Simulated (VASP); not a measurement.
Write the native input for VASP 6.6.1 that does the following.

```yaml
Task: single point
Functional: HSE06
Potentials_or_basis: VASP PAW PBE potentials, release 64 (Ag)
Cutoff: 520 eV
k_mesh: 6 × 6 × 6
Occupations: fermi-dirac, width 0.1 eV
Spin: no spin polarisation
Dipole_correction: no
Grid_for_exact_exchange_PRECFOCK: Normal
Further_INCAR_settings: ALGO = Normal; EDIFF = 1e-07; NBANDS = 12
Share_of_exact_exchange: 0.25
Screening_parameter: 0.2079 1/Å
```

Ag:

```
CELL_PARAMETERS angstrom
0.00000 2.01812 2.01812
2.01812 0.00000 2.01812
2.01812 2.01812 0.00000
ATOMIC_POSITIONS crystal
Ag 0.00000 0.00000 0.00000
```

The input as run:

POSCAR

```
Ag
1.0
    0.0000000000      2.0181218144      2.0181218144
    2.0181218144      0.0000000000      2.0181218144
    2.0181218144      2.0181218144      0.0000000000
Ag
1
Direct
    0.0000000000      0.0000000000      0.0000000000
```

INCAR.step1

```
PREC     = Accurate       # precision mode
ENCUT    = 520            # plane-wave cutoff, eV
EDIFF    = 1E-5           # SCF threshold, eV
ISMEAR   = -1             # smearing method
SIGMA    = 0.1            # smearing width, eV
LREAL    = False          # projectors in reciprocal space
LASPH    = True           # aspherical terms in the spheres
NELM     = 60             # most SCF steps
ALGO     = Normal         # electronic algorithm
ISIF     = 2              # what is computed and relaxed
LWAVE    = True           # write WAVECAR
NBANDS   = 12             # bands
GGA      = PE             # functional
```

INCAR.step2

```
PREC     = Accurate       # precision mode
ENCUT    = 520            # plane-wave cutoff, eV
EDIFF    = 1E-7           # SCF threshold, eV
ISMEAR   = -1             # smearing method
SIGMA    = 0.1            # smearing width, eV
LREAL    = False          # projectors in reciprocal space
LASPH    = True           # aspherical terms in the spheres
NELM     = 60             # most SCF steps
ALGO     = Normal         # electronic algorithm
ISIF     = 2              # what is computed and relaxed
LWAVE    = False          # write WAVECAR
LCHARG   = True           # write CHGCAR
GGA      = PE             # functional
LHFCALC  = True           # exact exchange
HFSCREEN = 0.2079         # screening, 1/A
PRECFOCK = Normal       
LELF     = True           # ELF
LVHAR    = True         
NBANDS   = 12             # bands
ISTART   = 1
```

KPOINTS

```
regular mesh
0
Gamma
  6 6 6
```

Potentials or basis: VASP PAW PBE potentials, release 64 (Ag).

Launch:

```sh
$ cat potpaw_PBE.64/Ag/POTCAR > POTCAR
$ cp INCAR.step1 INCAR
$ mpirun -np 1 vasp_std > vasp.out
$ cp INCAR.step2 INCAR
$ mpirun -np 1 vasp_std > vasp.out
```

Results of the run:

```
Pressure               : 9.3 GPa
Band gap on the k mesh : zero (an odd number of electrons rules out a gap without spin polarisation)
```

Caveat: the k points lie up to 0.45 Å⁻¹ apart, too coarse for converged energies and pressures of a metal; the PAW data sets were made with another functional, which shifts forces and pressure a little.

It took 5.3 min on 1 thread of Intel(R) Xeon(R) 6975P-C (Granite Rapids) (shared host), peak memory 0.24 GiB.
